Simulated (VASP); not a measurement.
# C in VASP: single point with PBE+D3(BJ)

Aim: the single point of C with PBE+D3(BJ).

Everything below comes from runs of VASP 6.6.1. Logs are shortened: lines on timing, memory, paths and dates and some standing lists are left out, and cuts for length are marked.

## (1) The cell of the first run

The cell holds a slab with vacuum, 4 atoms: a = 2.456 Å, b = 2.456 Å, c = 21.542 Å, α = 90.00°, β = 90.00°, γ = 120.00°.

## (2) Single point, PBE+D3(BJ)

File INCAR:

```
SYSTEM = C
PREC = Accurate
ENCUT = 520
EDIFF = 1E-6
ISMEAR = 0
SIGMA = 0.05
LREAL = .False.
LASPH = .True.
NELM = 120
ALGO = Normal
ISIF = 2
LWAVE = .False.
LCHARG = .False.
LDIPOL = .True.
IDIPOL = 3
DIPOL = 0.5 0.5 0.500
GGA = PE
IVDW = 12
NBANDS = 16
GGA_COMPAT = .False.
NELMDL = -8
```

File KPOINTS:

```
Automatic mesh
0
Gamma
  12 12 1
  0 0 0
```

File POSCAR:

```
C
1.0
    2.4560959400      0.0000000000      0.0000000000
   -1.2280479700      2.1270618200      0.0000000000
    0.0000000000      0.0000000000     21.5416202930
C
4
Direct
    0.0833794600      0.1667589200      0.4177958704
    0.4166205400      0.8332410800      0.4177958704
    0.5833794600      0.1667589200      0.5822041296
    0.9166205400      0.8332410800      0.5822041296
```

Potentials or basis: VASP PAW PBE potentials, release 64 (C).

On the command line:

```
$ cat potpaw_PBE.64/C/POTCAR > POTCAR
$ mpirun -np 1 vasp_std > vasp.out
```

OUTCAR:

```text
SYSTEM = C
   PREC = Accurate
   ENCUT = 520
   EDIFF = 1E-6
   ISMEAR = 0
   LREAL = .False.
   LASPH = .True.
   NELM = 120
   ISIF = 2
   GGA = PE
   IVDW = 12
   NELMDL = -8
 IVDW          = 12

 ion  position               nearest neighbor table
   1  0.083  0.167  0.418-   2 1.42   2 1.42   2 1.42
   2  0.417  0.833  0.418-   1 1.42   1 1.42   1 1.42
   3  0.583  0.167  0.582-   4 1.42   4 1.42   4 1.42
   4  0.917  0.833  0.582-   3 1.42   3 1.42   3 1.42

  LATTYP: Found a hexagonal cell.
 ALAT       =     2.4560959400
 C/A-ratio  =     8.7706754212

  Lattice vectors:

 A1 = (   2.4560959400,   0.0000000000,   0.0000000000)
 A2 = (  -1.2280479700,   2.1270618200,   0.0000000000)
 A3 = (   0.0000000000,   0.0000000000,  21.5416202930)

Analysis of symmetry for initial positions (statically):
=====================================================================
 Subroutine PRICEL returns:
 Original cell was already a primitive cell.

 Routine SETGRP: Setting up the symmetry group for a
 hexagonal supercell.

 Subroutine GETGRP returns: Found  8 space group operations
 (whereof  4 operations were pure point group operations)
 out of a pool of 24 trial point group operations.

The static configuration has the point symmetry C_2h.
 The point group associated with its full space group is D_2h.

Analysis of symmetry for dynamics (positions and initial velocities):
=====================================================================
 Subroutine PRICEL returns:
 Original cell was already a primitive cell.

 Routine SETGRP: Setting up the symmetry group for a
 hexagonal supercell.

 Subroutine GETGRP returns: Found  8 space group operations
 (whereof  4 operations were pure point group operations)
 out of a pool of 24 trial point group operations.

The dynamic configuration has the point symmetry C_2h.
 The point group associated with its full space group is D_2h.

 Subroutine INISYM returns: Found  8 space group operations
 (whereof  4 operations are pure point group operations),
 and found     1 'primitive' translations

----------------------------------------------------------------------------------------

                                     Primitive cell

  volume of cell :     112.5392

  direct lattice vectors                    reciprocal lattice vectors
     2.456095940  0.000000000  0.000000000     0.407150219  0.235066041  0.000000000
    -1.228047970  2.127061820  0.000000000     0.000000000  0.470132081  0.000000000
     0.000000000  0.000000000 21.541620293     0.000000000  0.000000000  0.046421763

  length of vectors
     2.456095940  2.456113557 21.541620293     0.470135453  0.470132081  0.046421763

  position of ions in fractional coordinates (direct lattice)
     0.083379460  0.166758920  0.417795870
     0.416620540  0.833241080  0.417795870
     0.583379460  0.166758920  0.582204130
     0.916620540  0.833241080  0.582204130

  ion indices of the primitive-cell ions
   primitive index   ion index
                 1           1
                 2           2
                 3           3
                 4           4

----------------------------------------------------------------------------------------

 KPOINTS: Automatic mesh

Automatic generation of k-mesh.
 Grid dimensions read from file:
 generate k-points for:   12   12    1

 Generating k-lattice:

  Cartesian coordinates                     Fractional coordinates (reciprocal lattice)
     0.033929185  0.019588837  0.000000000     0.083333333  0.000000000  0.000000000
     0.000000000  0.039177673  0.000000000     0.000000000  0.083333333  0.000000000
     0.000000000  0.000000000  0.046421763     0.000000000  0.000000000  1.000000000

  Length of vectors
     0.039177954  0.039177673  0.046421763

  Shift w.r.t. Gamma in fractional coordinates (k-lattice)
     0.000000000  0.000000000  0.000000000

 Subroutine IBZKPT returns following result:
 ===========================================

 Found     43 irreducible k-points:

 Following reciprocal coordinates:
            Coordinates               Weight
  0.000000  0.000000  0.000000      1.000000
  0.083333 -0.000000  0.000000      4.000000
  0.000000  0.083333  0.000000      2.000000
  0.166667 -0.000000  0.000000      4.000000
  0.000000  0.166667  0.000000      2.000000
  0.250000 -0.000000  0.000000      4.000000
[... 16 lines left out ...]
 -0.083333  0.416667  0.000000      4.000000
 -0.416667  0.333333  0.000000      4.000000
 [... further k-points ...]
   k-points           NKPTS =     43   k-points in BZ     NKDIM =     43   number of bands    NBANDS=     16
   number of dos      NEDOS =    301   number of ions     NIONS =      4
   total plane-waves  NPLWV =  51840
   dimension x,y,z NGX =    18 NGY =   18 NGZ =  160
   dimension x,y,z NGXF=    36 NGYF=   36 NGZF=  320
   ions per type =               4
   NGX,Y,Z   is equivalent  to a cutoff of  12.18, 12.18, 12.35 a.u.
   NGXF,Y,Z  is equivalent  to a cutoff of  24.37, 24.37, 24.70 a.u.
 SYSTEM =  C
   PREC   = accura    normal or accurate (medium, high low for compatibility)
   ISTART =      0    job   : 0-new  1-cont  2-samecut
   ICHARG =      2    charge: 1-file 2-atom 10-const
   ISPIN  =      1    spin polarized calculation?
   LNONCOLLINEAR =      F non collinear calculations
   LSORBIT =      F    spin-orbit coupling
   LASPH  =      T    aspherical Exc in radial PAW
   ENCUT  =  520.0 eV  38.22 Ry    6.18 a.u.   4.57  4.57 40.05*2*pi/ulx,y,z
   NELM   =    120;   NELMIN=  2; NELMDL= -8     # of ELM steps
   EDIFF  = 0.1E-05   stopping-criterion for ELM
   LREAL  =      F    real-space projection
   EDIFFG = 0.1E-04   stopping-criterion for IOM
   NSW    =      0    number of steps for IOM
   IBRION =     -1    ionic relax: 0-MD 1-quasi-New 2-CG
   NFREE  =      0    steps in history (QN), initial steepest desc. (CG)
   ISIF   =      2    stress and relaxation
   ISYM   =      2    0-nonsym 1-usesym 2-fastsym
   POTIM  = 0.5000    time-step for ionic-motion
   TEBEG  =    0.0;   TEEND  =   0.0 temperature during run
   PSTRESS=    0.0 pullay stress
   NELECT =      16.0000    total number of electrons
   NUPDOWN=      -1.0000    fix difference up-down
   EMIN   =  10.00;   EMAX   =-10.00  energy-range for DOS
   EFERMI =   0.00;   METHOD = LEGACY
   ISMEAR =     0;   SIGMA  =   0.05  broadening in eV -4-tet -1-fermi 0-gaus
   EFERMI_NEDOS =   21; number of points for ismear=-14 and -15
   IALGO  =     38    algorithm
   IMIX   =      4    mixing-type and parameters
     AMIX     =   0.40;   BMIX     =  1.00
     AMIX_MAG =   1.60;   BMIX_MAG =  1.00
  volume/ion in A,a.u.               =      28.13       189.86
  Fermi-wavevector in a.u.,A,eV,Ry     =   0.854437  1.614652  9.933113  0.730063
  Thomas-Fermi vector in A             =   1.971034
   LORBIT       =      0    0 simple, 1 ext, 2 COOP (PROOUT), +10 PAW based schemes
   GGA     = PE    functional components
   LHFCALC =     F    Hartree Fock is set to
   AEXX    =    0.0000 exact exchange contribution
   IVDW    =    12    specifies the selected vdW correction
   LEPSILON=     F    determine dielectric tensor
   LRPA    =     F    only Hartree local field effects (RPA)
 non-spin polarized calculation
 Gauss-broadening in eV      SIGMA  =   0.05
  energy-cutoff  :      520.00
  volume of cell :      112.54
 maximum number of plane-waves:      3082
   NGX =  9   NGY =  9   NGZ = 81

 number of electron      15.9999996 magnetization

 dipolmoment           0.000000      0.000000     -0.000000 electrons x Angstroem

 Free energy of the ion-electron system (eV)
  ---------------------------------------------------
  ext. energy  EPLUGINS =         0.00000000
  ---------------------------------------------------
  free energy    TOTEN  =       -36.87627375 eV

  energy without entropy =      -36.87621487  energy(sigma->0) =      -36.87624431

 E-fermi :  -1.4312     XC(G=0):  -3.6575

 val. band max:       -1.5116615810   @ k =   0.3333   0.3333   0.0000
 cond. band min:      -1.3507809339   @ k =   0.3333   0.3333   0.0000
 fundamental gap:      0.1608806471
 Fermi energy:        -1.4312212575

 k-point     1 :       0.0000    0.0000    0.0000
  band No.  band energies     occupation
      1     -21.0857      2.00000
      2     -20.9887      2.00000
      3      -9.4788      2.00000
      4      -8.7462      2.00000
      5      -4.4646      2.00000
      6      -4.4613      2.00000
[... 8 lines left out ...]
     15       6.4229      0.00000
     16       6.9447      0.00000

 k-point     2 :       0.0833   -0.0000    0.0000
  band No.  band energies     occupation
      1     -20.9199      2.00000
      2     -20.8239      2.00000
      3      -9.2787      2.00000
      4      -8.5513      2.00000
      5      -5.1133      2.00000
      6      -5.1028      2.00000
[... 8 lines left out ...]
     15       6.6366      0.00000
     16       7.0331      0.00000

 k-point     3 :       0.0000    0.0833    0.0000
  band No.  band energies     occupation
      1     -20.9199      2.00000
      2     -20.8240      2.00000
      3      -9.2789      2.00000
      4      -8.5511      2.00000
      5      -5.1201      2.00000
      6      -5.1124      2.00000
[... 8 lines left out ...]
     15       6.6373      0.00000
     16       7.0555      0.00000
[... 362 lines left out ...]
 k-point    23 :      -0.0833    0.4167    0.0000
  band No.  band energies     occupation
      1     -17.6823      2.00000
      2     -17.6052      2.00000
      3     -12.1188      2.00000
      4     -12.0746      2.00000
      5      -8.0345      2.00000
      6      -8.0152      2.00000
[... 8 lines left out ...]
     15       7.7888      0.00000
     16       8.7374      0.00000

 k-point    24 :      -0.4167    0.3333    0.0000
  band No.  band energies     occupation
      1     -17.6813      2.00000
      2     -17.6058      2.00000
      3     -12.1165      2.00000
      4     -12.0698      2.00000
      5      -8.0370      2.00000
      6      -8.0223      2.00000
[... 8 lines left out ...]
     15       7.7884      0.00000
     16       8.7589      0.00000

 [... further k-points ...]

------------------------ aborting loop because EDIFF is reached ----------------------------------------

 vacuum level on the upper side and lower side of the slab       (xc-potential included)        -0.203        -0.203

 Edisp (eV)   -0.46208

 E8    (eV) :    -0.1376

  FORCE on cell =-STRESS in cart. coord.  units (eV):
  Direction    XX          YY          ZZ          XY          YZ          ZX
  --------------------------------------------------------------------------------------
  -------------------------------------------------------------------------------------
  Total       1.27507     1.24779    -0.14825     0.00000     0.00000     0.00000
  in kB      18.15262    17.76434    -2.11053     0.00000     0.00000     0.00000
  external pressure =       11.27 kB  Pullay stress =        0.00 kB

 VOLUME and BASIS-vectors are now :
 -----------------------------------------------------------------------------
  energy-cutoff  :      520.00
  volume of cell :      112.54
      direct lattice vectors                 reciprocal lattice vectors
     2.456095940  0.000000000  0.000000000     0.407150219  0.235066041  0.000000000
    -1.228047970  2.127061820  0.000000000     0.000000000  0.470132081  0.000000000
     0.000000000  0.000000000 21.541620293     0.000000000  0.000000000  0.046421763

 POSITION                                       TOTAL-FORCE (eV/Angst)
 -----------------------------------------------------------------------------------
      0.00000      0.35471      9.00000         0.000000     -0.025236      0.017602
     -0.00000      1.77236      9.00000         0.000000      0.025236      0.017602
      1.22805      0.35471     12.54162         0.000000     -0.025236     -0.017602
      1.22805      1.77236     12.54162         0.000000      0.025236     -0.017602
 -----------------------------------------------------------------------------------
    total drift:                                0.000000     -0.000000      0.000000

  FREE ENERGIE OF THE ION-ELECTRON SYSTEM (eV)
  ---------------------------------------------------
  free  energy   TOTEN  =       -37.3383518044 eV

  energy  without entropy=      -37.3382929165  energy(sigma->0) =      -37.33832236

 vacuum level on the upper side and lower side of the slab         2.672         2.672
```

It used 98 s of CPU time on 1 thread of Intel(R) Xeon(R) Processor (Emerald Rapids), with other jobs on the host.

What came out:

```
Free energy                : -37.3384 eV
Largest force              : 0.031 eV/Å
Dispersion energy per atom : -0.116 eV
```

Forces in eV/Å, atoms in the order of the input:
```
C    0.000 -0.025  0.018
C    0.000  0.025  0.018
C    0.000 -0.025 -0.018
C    0.000  0.025 -0.018
```
